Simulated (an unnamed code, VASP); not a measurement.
**HfO2: VASP beside the unnamed code**

```xyz
3
Lattice="0.0000 2.5292 2.5292 2.5292 0.0000 2.5292 2.5292 2.5292 0.0000" Properties=species:S:1:pos:R:3 pbc="T T T"
Hf    0.0000    0.0000    0.0000
O     1.2646    1.2646    1.2646
O     3.7938    3.7938    3.7938
```

Alike in both runs: task single point; functional HSE06; k mesh 4 × 4 × 4; no spin polarisation.

|  | VASP | unnamed code |
| --- | --- | --- |
| version | VASP 6.6.1 | unnamed code |
| potentials or method | VASP PAW PBE potentials, release 64 (Hf_pv, O) | plane waves |
| plane-wave cutoff (eV) | 520 | 420 |
| occupations | gaussian, width 0.01 eV | fixed |
| valence electrons in the cell | 22 | 38 |

VASP gave:

| Item | Value |
| --- | --- |
| gap on the k mesh at the Fermi level (eV) | 5.36 |
| pressure (GPa) | -5.3 |

What did the unnamed code give for the same quantities?

gap on the k mesh at the Fermi level (eV): 5.41; pressure (GPa): -0.4.

One of these differences is far larger than is usual between the two programs; its cause wasn't traced. VASP's potentials hold 22 valence electrons a cell and the unnamed code's 38, so a difference there can come from the potentials and not from the codes. The unnamed code's warnings: exchange mesh not taken up, stress exchange threshold loose, stress scf threshold loose.

The k mesh is coarse, so the values compare programs but aren't converged. Neither program's run includes spin-orbit coupling.

Cost of the runs:

- unnamed code: 3.7 s of wall time on 4 threads of an Intel Xeon 6975P-C (Granite Rapids), started by `dft run input.yaml --threads 4 --pin off --max-ram 3686MiB --backend cpu --events-out ev --progress --plain --runs-dir out`.

Each time is that of a single run on a host shared with other jobs, which can slow it. A time includes anything else that the run computed. The unnamed code was a development build.
